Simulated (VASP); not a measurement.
# BN (P6_3mc) in VASP: a series of runs

BN is run at these levels: PBE; tasks: single point.

Everything below comes from runs of VASP 6.6.1. Logs are shortened: lines on timing, memory, paths and dates and some standing lists are left out, and cuts for length are marked.

**1. The cell of the first run**

It takes space group P6_3mc (No. 186, hexagonal). Conventional cell: a = 2.515 Å, b = 2.515 Å, c = 4.359 Å, α = 90.00°, β = 90.00°, γ = 120.00°. B (site symmetry 3m) has 4 N at 1.48 to 1.61 Å within 2.0 Å. Within 2.0 Å of N (site symmetry 3m) lie 4 B at 1.48 to 1.61 Å.

**2. Single point, PBE**

INCAR

```
SYSTEM = BN
PREC = Accurate
ENCUT = 600
EDIFF = 1E-6
ISMEAR = 0
SIGMA = 0.05
LREAL = .False.
LASPH = .True.
NELM = 120
ALGO = Normal
ISIF = 2
LWAVE = .False.
LCHARG = .True.
GGA = PE
LELF = .True.
LVHAR = .True.
NBANDS = 16
GGA_COMPAT = .False.
```

KPOINTS

```
regular mesh
0
Gamma
  12 12 6
  0 0 0
```

POSCAR

```
BN
1.0
    2.5149920951      0.0000000000      0.0000000000
   -1.2574960475      2.1780470446      0.0000000000
    0.0000000000      0.0000000000      4.3587327999
B N
2 2
Direct
    0.6666666667      0.3333333333      0.9998064452
    0.3333333333      0.6666666667      0.4998064452
    0.6666666667      0.3333333333      0.6607002997
    0.3333333333      0.6666666667      0.1607002997
```

Potentials or basis: VASP PAW PBE potentials, release 64 (B, N).

Command:

```
$ cat potpaw_PBE.64/B/POTCAR potpaw_PBE.64/N/POTCAR > POTCAR
$ mpirun -np 1 vasp_std > vasp.out
```

OUTCAR:

```text
SYSTEM = BN
   PREC = Accurate
   ENCUT = 600
   EDIFF = 1E-6
   ISMEAR = 0
   LREAL = .False.
   LASPH = .True.
   NELM = 120
   ISIF = 2
   GGA = PE

 ion  position               nearest neighbor table
   1  0.667  0.333  1.000-   3 1.48   4 1.61   4 1.61   4 1.61
   2  0.333  0.667  0.500-   4 1.48   3 1.61   3 1.61   3 1.61
   3  0.667  0.333  0.661-   1 1.48   2 1.61   2 1.61   2 1.61
   4  0.333  0.667  0.161-   2 1.48   1 1.61   1 1.61   1 1.61

  LATTYP: Found a hexagonal cell.
 ALAT       =     2.5149920951
 C/A-ratio  =     1.7331000000

  Lattice vectors:

 A1 = (   2.5149920951,   0.0000000000,   0.0000000000)
 A2 = (  -1.2574960475,   2.1780470446,   0.0000000000)
 A3 = (   0.0000000000,   0.0000000000,   4.3587327999)

Analysis of symmetry for initial positions (statically):
=====================================================================
 Subroutine PRICEL returns:
 Original cell was already a primitive cell.

 Routine SETGRP: Setting up the symmetry group for a
 hexagonal supercell.

 Subroutine GETGRP returns: Found 12 space group operations
 (whereof  6 operations were pure point group operations)
 out of a pool of 24 trial point group operations.

The static configuration has the point symmetry C_3v.
 The point group associated with its full space group is C_6v.

Analysis of symmetry for dynamics (positions and initial velocities):
=====================================================================
 Subroutine PRICEL returns:
 Original cell was already a primitive cell.

 Routine SETGRP: Setting up the symmetry group for a
 hexagonal supercell.

 Subroutine GETGRP returns: Found 12 space group operations
 (whereof  6 operations were pure point group operations)
 out of a pool of 24 trial point group operations.

The dynamic configuration has the point symmetry C_3v.
 The point group associated with its full space group is C_6v.

 Subroutine INISYM returns: Found 12 space group operations
 (whereof  6 operations are pure point group operations),
 and found     1 'primitive' translations

----------------------------------------------------------------------------------------

                                     Primitive cell

  volume of cell :      23.8761

  direct lattice vectors                    reciprocal lattice vectors
     2.514992095  0.000000000  0.000000000     0.397615564  0.229563453  0.000000000
[... 88 lines left out ...]
   ENCUT  =  600.0 eV  44.10 Ry    6.64 a.u.   5.02  5.02  8.71*2*pi/ulx,y,z
   NELM   =    120;   NELMIN=  2; NELMDL= -5     # of ELM steps
   EDIFF  = 0.1E-05   stopping-criterion for ELM
   LREAL  =      F    real-space projection
   EDIFFG = 0.1E-04   stopping-criterion for IOM
   NSW    =      0    number of steps for IOM
   IBRION =     -1    ionic relax: 0-MD 1-quasi-New 2-CG
   NFREE  =      0    steps in history (QN), initial steepest desc. (CG)
   ISIF   =      2    stress and relaxation
   ISYM   =      2    0-nonsym 1-usesym 2-fastsym
   POTIM  = 0.5000    time-step for ionic-motion
   TEBEG  =    0.0;   TEEND  =   0.0 temperature during run
   PSTRESS=    0.0 pullay stress
   NELECT =      16.0000    total number of electrons
   NUPDOWN=      -1.0000    fix difference up-down
   EMIN   =  10.00;   EMAX   =-10.00  energy-range for DOS
   EFERMI =   0.00;   METHOD = LEGACY
   ISMEAR =     0;   SIGMA  =   0.05  broadening in eV -4-tet -1-fermi 0-gaus
   EFERMI_NEDOS =   21; number of points for ismear=-14 and -15
   IALGO  =     38    algorithm
   IMIX   =      4    mixing-type and parameters
     AMIX     =   0.40;   BMIX     =  1.00
     AMIX_MAG =   1.60;   BMIX_MAG =  1.00
  volume/ion in A,a.u.               =       5.97        40.28
  Fermi-wavevector in a.u.,A,eV,Ry     =   1.432606  2.707233 27.924055  2.052360
  Thomas-Fermi vector in A             =   2.552215
   LORBIT       =      0    0 simple, 1 ext, 2 COOP (PROOUT), +10 PAW based schemes
   GGA     = PE    functional components
   LHFCALC =     F    Hartree Fock is set to
   AEXX    =    0.0000 exact exchange contribution
   IVDW    =     0    specifies the selected vdW correction
   LEPSILON=     F    determine dielectric tensor
   LRPA    =     F    only Hartree local field effects (RPA)
 non-spin polarized calculation
 Gauss-broadening in eV      SIGMA  =   0.05
  energy-cutoff  :      600.00
  volume of cell :       23.88
 maximum number of plane-waves:       825
 NGX is ok and might be reduce to    20

 number of electron      16.0000001 magnetization

 Free energy of the ion-electron system (eV)
  ---------------------------------------------------
  ext. energy  EPLUGINS =         0.00000000
  ---------------------------------------------------
  free energy    TOTEN  =       -34.14951905 eV

  energy without entropy =      -34.14951905  energy(sigma->0) =      -34.14951905

 E-fermi :   8.5121     XC(G=0): -12.7877

 val. band max:        8.2865355761   @ k =   0.0000   0.0000   0.0000
 cond. band min:      10.8328456733   @ k =   0.3333   0.3333   0.0000
 fundamental gap:      2.5463100972
 Fermi energy:         8.5121219042

 k-point     1 :       0.0000    0.0000    0.0000
  band No.  band energies     occupation
      1     -12.8165      2.00000
      2      -9.1267      2.00000
      3      -3.9257      2.00000
      4       5.3436      2.00000
      5       6.1039      2.00000
      6       6.1039      2.00000
[... 433 lines left out ...]
      3      -1.4864      2.00000
      4       0.0238      2.00000
      5       1.7539      2.00000
      6       3.9336      2.00000
[... 8 lines left out ...]
     15      22.8000      0.00000
     16      23.7016      0.00000

 [... further k-points ...]
[... 5 lines left out ...]
  --------------------------------------------------------------------------------------
  -------------------------------------------------------------------------------------
  Total        2.3329089      2.3329089     -3.9280009      0.0000000      0.0000000     -0.0000000
  in kB      156.5468141    156.5468141   -263.5833842      0.0000000      0.0000000     -0.0000000
  external PRESSURE =      16.5034146 kB  Pullay stress =       0.0000000 kB

 VOLUME and BASIS-vectors are now :
 -----------------------------------------------------------------------------
  energy-cutoff  :      600.00
  volume of cell :       23.88
      direct lattice vectors                 reciprocal lattice vectors
     2.514992095  0.000000000  0.000000000     0.397615564  0.229563453  0.000000000
    -1.257496048  2.178047045  0.000000000     0.000000000  0.459126906  0.000000000
     0.000000000  0.000000000  4.358732800     0.000000000  0.000000000  0.229424479

 POSITION                                       TOTAL-FORCE (eV/Angst)
 -----------------------------------------------------------------------------------
      1.25750      0.72602      4.35789         0.000000     -0.000000      4.070468
     -0.00000      1.45203      2.17852        -0.000000      0.000000      4.070468
      1.25750      0.72602      2.87982        -0.000000     -0.000000     -4.070468
     -0.00000      1.45203      0.70045         0.000000      0.000000     -4.070468
 -----------------------------------------------------------------------------------
    total drift:                               -0.000000     -0.000000     -0.000173

  FREE ENERGIE OF THE ION-ELECTRON SYSTEM (eV)
  ---------------------------------------------------
  free  energy   TOTEN  =       -34.1495190494 eV

  energy  without entropy=      -34.1495190494  energy(sigma->0) =      -34.14951905
```

Wall time 23 s (1 thread of Intel Xeon (Emerald Rapids), shared host); peak memory 0.15 GiB.

What came out:

- Free energy: -34.1495 eV
- Pressure: 1.7 GPa
- Largest force: 4.070 eV/Å
- Band gap on the k mesh: 2.55 eV (least direct gap 6.95 eV)

Forces in eV/Å, atoms in the order of the input:
```
B    0.000  0.000  4.070
B    0.000  0.000  4.070
N    0.000  0.000 -4.070
N    0.000  0.000 -4.070
```

Levels at points of the mesh, in eV from the valence-band top:
```
           k point  band 5  band 6  band 7  band 8  band 9  band 10  band 11  band 12
(0.00, 0.00, 0.00)   -2.18   -2.18    0.00    0.00    7.54     7.54     7.88     9.68
(0.50, 0.00, 0.00)   -8.15   -6.20   -5.04   -1.96    5.64     6.38     7.95    10.30
(0.00, 0.00, 0.50)   -1.24   -1.24   -1.24   -1.24    9.34     9.34     9.34     9.34
(0.50, 0.00, 0.50)   -5.32   -5.32   -3.79   -3.79    5.34     5.34     9.62     9.62
```

Caveat: the stress differs along the axes, from -26 to 16 GPa; forces of over 1 eV/Å act on the atoms, so gaps and moduli don't describe the material at rest. A k mesh can miss the band edges.

**3. Single point, PBE**

INCAR

```
SYSTEM = BN
PREC     = Accurate       ! precision mode
ENCUT    = 600            ! plane-wave cutoff, eV
EDIFF    = 1E-6           ! SCF threshold, eV
ISMEAR   = 0              ! smearing method
SIGMA    = 0.05           ! smearing width, eV
LREAL    = .FALSE.        ! projectors in reciprocal space
LASPH    = .TRUE.         ! aspherical terms in the spheres
NELM     = 120            ! most SCF steps
ALGO     = Normal         ! electronic algorithm
ISIF     = 2              ! what is computed and relaxed
LWAVE    = .FALSE.        ! write WAVECAR
LCHARG   = .FALSE.        ! write CHGCAR
GGA      = PE             ! functional
NBANDS   = 16             ! bands
GGA_COMPAT= .FALSE.
```

KPOINTS

```
Automatic mesh
0
G
  12 12 6
  0 0 0
```

POSCAR

```
BN
1.0
    2.5023501209      0.0000000000      0.0000000000
   -1.2511750604      2.1670987739      0.0000000000
    0.0000000000      0.0000000000      4.4028850377
B N
2 2
Direct
    0.6666666667      0.3333333333      0.9998064452
    0.3333333333      0.6666666667      0.4998064452
    0.6666666667      0.3333333333      0.5896868099
    0.3333333333      0.6666666667      0.0896868099
```

Potentials or basis: VASP PAW PBE potentials, release 64 (B, N).

Command:

```
$ cat potpaw_PBE.64/B/POTCAR potpaw_PBE.64/N/POTCAR > POTCAR
$ mpirun -np 1 vasp_std > vasp.out
```

It took 29 s on 1 thread of Intel Xeon (Emerald Rapids), shared host; peak memory 0.15 GiB.

Results (log left out):

| Quantity | Value |
| --- | --- |
| Free energy | -34.3712 eV |
| Pressure | 13.7 GPa |
| Largest force | 1.635 eV/Å |
| Band gap on the k mesh | 5.04 eV (least direct gap 5.80 eV) |

Forces in eV/Å, atoms in the order of the input:
```
B    0.000  0.000 -1.635
B    0.000  0.000 -1.635
N    0.000  0.000  1.635
N    0.000  0.000  1.635
```

Stress tensor (GPa, compression positive):
```
24.34  0.00  0.00
 0.00 24.34  0.00
 0.00  0.00 -7.52
```

Levels at points of the mesh, in eV from the valence-band top:
| k point | band 4 | band 5 | band 6 | band 7 | band 8 | band 9 | band 10 | band 11 | band 12 | band 13 |
| --- | --- | --- | --- | --- | --- | --- | --- | --- | --- | --- |
| (0.00, 0.00, 0.00) | -2.56 | -2.56 | -1.20 | -1.20 | 0.00 | 5.80 | 8.85 | 8.85 | 10.24 | 11.22 |
| (0.50, 0.00, 0.00) | -9.20 | -6.46 | -5.56 | -3.70 | -3.55 | 6.70 | 6.82 | 10.10 | 10.92 | 12.44 |
| (0.00, 0.00, 0.50) | -6.17 | -1.92 | -1.92 | -1.92 | -1.92 | 9.53 | 9.53 | 9.90 | 9.90 | 9.90 |
| (0.50, 0.00, 0.50) | -10.60 | -4.72 | -4.72 | -3.34 | -3.34 | 5.32 | 5.32 | 8.93 | 8.93 | 15.67 |

Caveat: the stress differs along the axes, from -8 to 24 GPa; forces of over 1 eV/Å act on the atoms, so gaps and moduli don't describe the material at rest. A k mesh can miss the band edges.

[end of part 1 of 2]
